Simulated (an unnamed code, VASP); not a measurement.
**One calculation of LiF, two programs**

```
Li F
1.0
     3.07018    0.00000    0.00000
    -1.53509    2.65885    0.00000
     0.00000    0.00000   17.15995
Li F
7 7
Direct
  0.00000 0.00000 0.99919
  0.33333 0.66667 0.14156
  0.66667 0.33333 0.28525
  0.33333 0.66667 0.42720
  0.66667 0.33333 0.56956
  0.00000 0.00000 0.71361
  0.33333 0.66667 0.85724
  0.00000 0.00000 0.10781
  0.33333 0.66667 0.25105
  0.66667 0.33333 0.39380
  0.33333 0.66667 0.53582
  0.66667 0.33333 0.67906
  0.00000 0.00000 0.82305
  0.33333 0.66667 0.96580
```

Alike in both runs: functional PBEsol; k mesh 9 × 9 × 2; occupations gaussian, width 0.02 eV; no spin polarisation.

The unnamed code relaxed the structure, and its values are those at the end. VASP's run is a single point on that final structure, the one shown.

```csv
,VASP,unnamed code
version,VASP 6.6.1,unnamed code
potentials or method,"VASP PAW PBE potentials, release 64 (Li_sv, F)","scalar-relativistic, plane waves, PAW"
plane-wave cutoff (eV),520,420
valence electrons in the cell,70,70
```

|  | VASP | unnamed code | unnamed code less VASP |
| --- | --- | --- | --- |
| gap on the k mesh at the Fermi level (eV) | 7.63 | 7.64 | +0.012 |
| least direct gap on the mesh (eV) | 7.63 | 7.64 | +0.012 |

VASP's potentials were made for PBE, not for PBEsol.

Noted on VASP's run: the cutoff is under 1.25 times that of the potentials, so the pressure is a little rough.

Run times:

|  | unnamed code | VASP |
| --- | --- | --- |
| wall time | 144 s | not given |
| run on | 1 thread | 1 core |
| processor | Arm Neoverse V1 | Intel Xeon 6975P-C (Granite Rapids) |
| launch command | `dft run input.yaml --threads 1 --pin off --max-ram 2560MiB --backend cpu --events-out ev --progress --plain --runs-dir out` | `mpirun -np 1 vasp_std > vasp.out` |

Each run was timed once on a host shared with other jobs, which can slow it. The unnamed code's time covers its whole relaxation, of 9 steps. The unnamed code was a development build.
